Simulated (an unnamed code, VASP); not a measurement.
**One calculation of TiC, two programs**

POSCAR

```
TiC
1.0
    0.0000000000      2.2289200000      2.0990800000
    2.2289200000      0.0000000000      2.0990800000
    2.2289200000      2.2289200000      0.0000000000
Ti C
1 1
Direct
    0.0000000000      0.0000000000      0.0000000000
    0.5000000000      0.5000000000      0.5000000000
```

The input INCAR.step1:

```
PREC = Accurate ; ENCUT = 520
ISMEAR = 0 ; SIGMA = 0.15
LREAL = False ; LASPH = True
NELM = 60 ; NBANDS = 15
GGA = PE ; ALGO = Normal
EDIFF = 1E-4 ; LWAVE = True
LCHARG = False
```

INCAR.step2

```
PREC = Accurate ; ENCUT = 520
EDIFF = 1E-7 ; ISMEAR = 0
SIGMA = 0.15 ; LREAL = False
LASPH = True ; NELM = 60
ALGO = Normal ; ISIF = 2
LWAVE = False ; LCHARG = True
METAGGA = R2SCAN ; LMIXTAU = True
LELF = True ; LVHAR = True
NBANDS = 15 ; ISTART = 1
```

The input KPOINTS:

```
regular mesh
0
Gamma
  18 18 18
```

Input for the unnamed code:

```yaml
crystal:
  lattice:
    - [0.0, 2.22892, 2.09908]
    - [2.22892, 0.0, 2.09908]
    - [2.22892, 2.22892, 0.0]
  atoms:
    - { symbol: Ti, position: [0.0, 0.0, 0.0] }
    - { symbol: C, position: [0.5, 0.5, 0.5] }
basis:
  ecutwfc: 500
kpoints:
  mp_grid: { grid: [18, 18, 18] }
hamiltonian:
  xc: r2scan
scf:
  occupations: { method: gaussian, width: 0.15 }
output:
  forces: true
  stress: true
  eigenvalues: true
```

Change from the starting cell: strain +0.030 along x and y, -0.030 along z, atoms carried along.

Alike in both runs: task single point; functional r2SCAN; k mesh 18 × 18 × 18; occupations gaussian, width 0.15 eV; no spin polarisation.

```csv
,VASP,unnamed code
version,VASP 6.6.1,unnamed code
potentials or method,"VASP PAW PBE potentials, release 64 (Ti_sv, C)","scalar-relativistic, plane waves, PAW"
plane-wave cutoff (eV),520,500
valence electrons in the cell,16,16
```

```tsv
	VASP	unnamed code	unnamed code less VASP
gap on the k mesh at the Fermi level (eV)	none	none	-
pressure (GPa)	-4.6	-5.4	-0.87
traceless stress, the component that is largest in VASP (GPa)	15.90	15.70	-0.206
```

VASP's potentials were made for PBE, not for r2SCAN. A gap of «none» marks a metal or a gap that the smearing closes.

How long it took:

|  | unnamed code | VASP |
| --- | --- | --- |
| wall time | 10 s | not given |
| run on | 1 thread | 1 core |
| processor | Intel Xeon at 2.7 GHz | AMD EPYC 9R45 (Zen 5) |
| launch command | `dft run input.yaml --threads 1 --pin off --max-ram 2560MiB --backend cpu --events-out ev --progress --plain --runs-dir out` | `mpirun -np 1 vasp_std > vasp.out` |

Each run was timed once on a shared host, so it is rough. A run may also have computed things that aren't shown. The unnamed code was a development build.
